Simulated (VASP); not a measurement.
Set up this calculation in VASP 6.6.1, as the native input.

```yaml
Task: single point
Functional: PBEsol
Potentials_or_basis: VASP PAW PBE potentials, release 64 (Sr_sv, Cd, Ti_sv, O)
Cutoff: 520 eV
k_mesh: 1 × 1 × 1, shifted
Occupations: fermi-dirac, width 0.05 eV
Spin: no spin polarisation
Dipole_correction: no
Further_INCAR_settings: LREAL = Auto; ALGO = Normal; EDIFF = 1e-06; NBANDS = 186; ISYM = 0
```

The structure of Sr8Ti7CdO24 (a cell with a defect) lies in POSCAR:

```
Sr8Ti7CdO24
1.0
    7.7828210000      0.0000000000      0.0000000000
    0.0000000000      7.7828210000      0.0000000000
    0.0000000000      0.0000000000      7.7828210000
Sr Cd Ti O
8 1 7 24
Direct
    0.9993580000      0.0231110000      0.9990430000
    0.0042280000      0.0126510000      0.5002730000
    0.9806500000      0.4998460000      0.9880110000
    0.9713350000      0.4972060000      0.5209150000
    0.4966000000      0.9987820000      0.9939770000
    0.5074990000      0.0007260000      0.4941450000
    0.4974740000      0.5027480000      0.9808680000
    0.2622970000      0.3100490000      0.2687020000
    0.5216610000      0.5066780000      0.5537690000
    0.2548160000      0.2554960000      0.7466810000
    0.2308520000      0.7666080000      0.2419870000
    0.2459210000      0.7580430000      0.7403660000
    0.7403560000      0.2651540000      0.2500260000
    0.7474940000      0.2475180000      0.7532340000
    0.7639460000      0.7448960000      0.2563610000
    0.7499490000      0.7585900000      0.7581050000
    0.2106490000      0.2881190000      0.9793860000
    0.2615120000      0.1786390000      0.5253940000
    0.2391630000      0.6970590000      0.0063530000
    0.2424480000      0.7884070000      0.4996960000
    0.7667890000      0.2283780000      0.9933340000
    0.7047980000      0.2859780000      0.5019990000
    0.7548790000      0.7741710000      0.9974290000
    0.7336880000      0.7131560000      0.4963100000
    0.9741830000      0.2592050000      0.2876550000
    0.9883280000      0.2522200000      0.7231820000
    0.0032830000      0.6919620000      0.2620200000
    0.9945750000      0.7373080000      0.7445630000
    0.5196370000      0.1896200000      0.2260480000
    0.4969670000      0.2387280000      0.7802280000
    0.4957560000      0.7460670000      0.2447870000
    0.4970090000      0.7527150000      0.7564120000
    0.2248100000      0.9876040000      0.2111660000
    0.2400330000      0.9866040000      0.7961410000
    0.4170780000      0.5830760000      0.2908140000
    0.2635390000      0.4963250000      0.6929900000
    0.7722080000      0.9774120000      0.2714070000
    0.7497670000      0.9978180000      0.7180670000
    0.7308430000      0.4986850000      0.2042020000
    0.7413480000      0.5003220000      0.7712980000
```

The input as run:

INCAR

```
SYSTEM = Sr8Ti7CdO24
PREC = Accurate
ENCUT = 520
EDIFF = 1E-6
ISMEAR = -1
SIGMA = 0.05
LREAL = Auto
LASPH = .True.
NELM = 120
ALGO = Normal
ISIF = 2
LWAVE = .False.
LCHARG = .False.
GGA = PS
NBANDS = 186
ISYM = 0
GGA_COMPAT = .False.
```

KPOINTS

```
Automatic mesh
0
Gamma
  1 1 1
  0.25 0.25 0.25
```

Potentials or basis: VASP PAW PBE potentials, release 64 (Sr_sv, Cd, Ti_sv, O).

Run with:

```sh
$ cat potpaw_PBE.64/Sr_sv/POTCAR potpaw_PBE.64/Cd/POTCAR potpaw_PBE.64/Ti_sv/POTCAR potpaw_PBE.64/O/POTCAR > POTCAR
$ mpirun -np 1 vasp_std > vasp.out
```

Results of the run:

```json
{"Pressure": "7.8 GPa", "Largest force": "0.265 eV/Å", "Band gap on the k mesh": "2.56 eV"}
```

Caveat: the PAW data sets were made with another functional, which shifts forces and pressure a little.

Wall time 21 min on 1 thread of AMD EPYC 7R43 64-Core Processor (Zen 3), with other jobs on the host, peak memory 0.57 GiB.
